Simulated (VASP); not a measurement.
A run of VASP 6.6.1 is set up as follows.

Contents of INCAR:

```
SYSTEM = P
PREC = Accurate ; ENCUT = 600
EDIFF = 1E-6 ; ISMEAR = -1
SIGMA = 0.08 ; LREAL = .FALSE.
LASPH = .TRUE. ; NELM = 100
ALGO = Normal ; ISIF = 3
LWAVE = .FALSE. ; LCHARG = .FALSE.
GGA = PE ; IBRION = 2
NSW = 60 ; EDIFFG = -0.005
PSTRESS = 1200.0
```

KPOINTS

```
Automatic mesh
0
G
  19 19 19
  0 0 0
```

File POSCAR:

```
P
1.0
   -2.0139834584      2.0139834584      1.1076909021
    2.0139834584     -2.0139834584      1.1076909021
    2.0139834584      2.0139834584     -1.1076909021
P
2
Direct
   -0.3750000000     -0.1250000000     -0.2500000000
    0.3750000000      0.1250000000      0.2500000000
```

Potentials or basis: VASP PAW PBE potentials, release 64 (P).

Command:

```console
$ cat potpaw_PBE.64/P/POTCAR > POTCAR
$ mpirun -np 1 vasp_std > vasp.out
```

Q: Estimate the band gap on the k mesh.

A: Zero (bands 5 and 6 overlap by 8.13 eV).

Q: Estimate the relaxed volume.

A: 9.00 Å³/atom.

Q: Estimate the space group after relaxing (to 0.1 Å).

A: I4_1/amd (No. 141).

The path:
```tsv
step	energy change (eV)	largest force (eV/Å)	pressure (GPa)	volume (Å³)
1	0.0000	0.0000	121.35	17.97
2	-0.1601	0.0000	115.69	18.15
3	-0.1316	0.0000	116.81	18.10
4	-0.1292	0.0000	116.90	18.10
5	0.1863	0.0000	129.38	17.69
6	-0.0531	0.0000	119.87	18.00
7	-0.0515	0.0000	119.92	18.00
8	-0.0465	0.0000	120.12	17.99
9	-0.0488	0.0000	120.04	17.99
```

Caveat: the cell is relaxed towards a set pressure, so the run minimises the enthalpy, not the energy.

The PBE cell relaxation behind this (2 atoms in its input) needed 1.8 min on one MPI rank of Intel Xeon 6975P-C (Granite Rapids). The host was shared with other jobs, which can slow a run.
